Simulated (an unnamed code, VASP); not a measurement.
## One calculation of P, two programs

File POSCAR:

```
P
1.0
    3.2837277200      0.0000000000      0.0000000000
    0.0000000000     34.8570309900      0.0000000000
    0.0000000000      0.0000000000      4.6320847100
P
4
Direct
    0.5000000000      0.9702614300      0.9078492800
    0.5000000000      0.0297385700      0.0921507200
    0.0000000000      0.0297385700      0.4078492800
    0.0000000000      0.9702614300      0.5921507200
```

Contents of INCAR.step1:

```
SYSTEM = P
  PREC = Accurate
  ENCUT = 400
  EDIFF = 1E-5
  ISMEAR = 0
  SIGMA = 0.01
  LREAL = .False.
  LASPH = .True.
  NELM = 120
  ALGO = Normal
  ISIF = 2
  LWAVE = .True.
  GGA = PE
  NBANDS = 18
  GGA_COMPAT = .False.
```

File INCAR.step2:

```
SYSTEM = P
  PREC = Accurate
  ENCUT = 400
  EDIFF = 1E-6
  ISMEAR = 0
  SIGMA = 0.01
  LREAL = .False.
  LASPH = .True.
  NELM = 120
  ALGO = Normal
  ISIF = 2
  LWAVE = .False.
  LCHARG = .True.
  GGA = PE
  LHFCALC = .True.
  AEXX = 0.25
  PRECFOCK = Normal
  LELF = .True.
  LVHAR = .True.
  ISTART = 1
  NBANDS = 18
  GGA_COMPAT = .False.
```

Contents of KPOINTS:

```
Automatic mesh
0
Gamma
  6 1 4
  0 0 0
```

Input for the unnamed code:

```yaml
crystal:
  lattice:
    - [3.28372772, 0.0, 0.0]
    - [0.0, 34.85703099, 0.0]
    - [0.0, 0.0, 4.63208471]
  atoms:
    - { symbol: P, position: [0.5, 0.97026143, 0.90784928] }
    - { symbol: P, position: [0.5, 0.02973857, 0.09215072] }
    - { symbol: P, position: [0.0, 0.02973857, 0.40784928] }
    - { symbol: P, position: [0.0, 0.97026143, 0.59215072] }
hamiltonian:
  xc: pbe0
  pseudopotentials: { kind: paw }
kpoints:
  mp_grid: { grid: [6, 1, 4] }
scf:
  occupations: { method: gaussian, width: 0.01 }
  exx: { ecutfock_ratio: 4 }
basis:
  ecutwfc: 600
output:
  eigenvalues: true
  forces: true
```

Alike in both runs: task single point; functional PBE0; k mesh 6 × 1 × 4; occupations gaussian, width 0.01 eV; no spin polarisation.

```csv
,VASP,unnamed code
version,VASP 6.6.1,unnamed code
potentials or method,"VASP PAW PBE potentials, release 64 (P)","scalar-relativistic, plane waves, PAW"
plane-wave cutoff (eV),400,600
valence electrons in the cell,20,20
```

The unnamed code gave:

```
gap on the k mesh at the Fermi level (eV) : 2.29
rms of the force components (eV/Å)        : 0.081
```

**Question.** Which values does VASP return?

**Answer.** gap on the k mesh at the Fermi level (eV): 2.32; rms of the force components (eV/Å): 0.083.

Atom by atom the forces differ by 0.047 eV/Å (rms over components).

Time and hardware:

- unnamed code: 18 min of wall time on 4 threads of an AMD EPYC (Zen 3), started by `dft run input.yaml --threads 4 --pin off --max-ram 14336MiB --backend cpu --events-out ev --progress --plain --runs-dir out`.

Each time is that of a single run on a host shared with other jobs, which can slow it. A time includes anything else that the run computed. The unnamed code was a development build.
